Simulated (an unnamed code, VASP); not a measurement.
# Ir in VASP and in the unnamed code

Contents of INCAR:

```
PREC     = Accurate       # precision mode
ENCUT    = 520            # plane-wave cutoff, eV
EDIFF    = 1E-6           # SCF threshold, eV
ISMEAR   = 0              # smearing method
SIGMA    = 0.1            # smearing width, eV
LREAL    = F              # projectors in reciprocal space
LASPH    = T              # aspherical terms in the spheres
NELM     = 80             # most SCF steps
ALGO     = Normal         # electronic algorithm
ISIF     = 2              # what is computed and relaxed
LWAVE    = F              # write WAVECAR
LCHARG   = T              # write CHGCAR
GGA      = PS             # functional
LELF     = T              # ELF
LVHAR    = T            
NBANDS   = 10             # bands
```

Contents of KPOINTS:

```
regular mesh
0
Gamma
  15 15 15
```

File POSCAR:

```
Ir
1.0
    2.7083818992      0.0000000000      0.0000000000
   -1.3541909496      2.3455275278      0.0000000000
    1.3541909496      0.7818425093      2.2113845605
Ir
1
Direct
    0.0000000000      0.0000000000      0.0000000000
```

Input for the unnamed code:

```yaml
crystal:
  lattice:
    - [2.7083818992, 0.0, 0.0]
    - [-1.3541909496, 2.3455275278, 0.0]
    - [1.3541909496, 0.7818425093, 2.2113845605]
  atoms:
    - { symbol: Ir, position: [0.0, 0.0, 0.0] }
basis:
  ecutwfc: 420
kpoints:
  mp_grid: { grid: [15, 15, 15] }
hamiltonian:
  xc: pbesol
scf:
  occupations: { method: gaussian, width: 0.1 }
output:
  forces: true
  stress: true
  eigenvalues: true
```

Alike in both runs: task single point; functional PBEsol; k mesh 15 × 15 × 15; occupations gaussian, width 0.1 eV; no spin polarisation.

|  | VASP | unnamed code |
| --- | --- | --- |
| version | VASP 6.6.1 | unnamed code |
| potentials or method | VASP PAW PBE potentials, release 64 (Ir) | scalar-relativistic, plane waves, PAW |
| plane-wave cutoff (eV) | 520 | 420 |
| valence electrons in the cell | 9 | 17 |

|  | VASP | unnamed code | unnamed code less VASP |
| --- | --- | --- | --- |
| gap on the k mesh at the Fermi level (eV) | none | none | - |
| pressure (GPa) | 0.9 | -0.1 | -1.00 |

VASP's potentials were made for PBE, not for PBEsol. A gap of «none» marks a metal or a gap that the smearing closes. VASP's potentials hold 9 valence electrons a cell and the unnamed code's 17, so a difference there can come from the potentials and not from the codes.

Spin-orbit coupling is off throughout.

How long it took:

|  | VASP | unnamed code |
| --- | --- | --- |
| wall time | not given | 1.9 s |
| run on | 1 core | 1 thread |
| processor | Intel Xeon Platinum 8259CL (Skylake/Cascade Lake) | Arm Neoverse V1 |
| launch command | `mpirun -np 1 vasp_std > vasp.out` | `dft run input.yaml --threads 1 --pin off --max-ram 2560MiB --backend cpu --events-out ev --progress --plain --runs-dir out` |

Each time is that of a single run on a host shared with other jobs, which can slow it. A run may also have computed things that aren't shown. The unnamed code was a development build.
